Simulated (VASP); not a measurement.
# SiC: relaxation of cell and atoms with r2SCAN

SiC:

```xyz
2
Lattice="0.0000 2.1781 2.1781 2.1781 0.0000 2.1781 2.1781 2.1781 0.0000" Properties=species:S:1:pos:R:3 pbc="T T T"
C     3.2672    3.2672    3.2672
Si    2.1781    2.1781    2.1781
```

```yaml
Program: VASP 6.6.1
Task: relaxation of cell and atoms
Functional: r2SCAN
Potentials_or_basis: VASP PAW PBE potentials, release 64 (C, Si)
Cutoff: 660 eV
k_mesh: 10 × 10 × 10
Occupations: gaussian, width 0.02 eV
Spin: no spin polarisation
Dipole_correction: no
Further_INCAR_settings: ALGO = Normal; EDIFF = 1e-07; IBRION = 2; EDIFFG = -0.002; NSW = 100; ISIF = 3
```

```json
{
  "Relaxed volume": "10.32 Å³/atom",
  "Relaxed cell": "a = 3.079 Å, b = 3.079 Å, c = 3.079 Å, α = 60.00°, β = 60.00°, γ = 60.00°",
  "Space group after relaxing (to 0.1 Å)": "F-43m (No. 216)",
  "Energy gained by relaxing": "0.0 meV/atom",
  "Ionic steps": "3",
  "Pressure after relaxing": "0.0 GPa",
  "Band gap on the k mesh": "1.73 eV (least direct gap 5.06 eV)"
}
```

Final structure:
```yaml
crystal:
  lattice:
    - [0.00000, 2.17687, 2.17687]
    - [2.17687, 0.00000, 2.17687]
    - [2.17687, 2.17687, 0.00000]
  atoms:
    - { symbol: C, position: [0.75000, 0.75000, 0.75000] }
    - { symbol: Si, position: [0.50000, 0.50000, 0.50000] }
```

Levels at points of the mesh, in eV from the valence-band top:
| k point | band 2 | band 3 | band 4 | band 5 | band 6 | band 7 |
| --- | --- | --- | --- | --- | --- | --- |
| (0.00, 0.00, 0.00) | 0.00 | 0.00 | 0.00 | 6.87 | 7.87 | 7.87 |
| (0.50, 0.00, 0.00) | -8.83 | -1.11 | -1.11 | 6.02 | 7.77 | 7.77 |
| (0.50, 0.50, 0.00) | -8.06 | -3.34 | -3.34 | 1.73 | 4.84 | 15.17 |

Wall time 2.4 min on 1 thread of Intel Xeon 8481C, with other jobs on the host, peak memory 0.17 GiB.

Caveat: the PAW data sets were made with another functional, which shifts forces and pressure a little. A k mesh can miss the band edges.
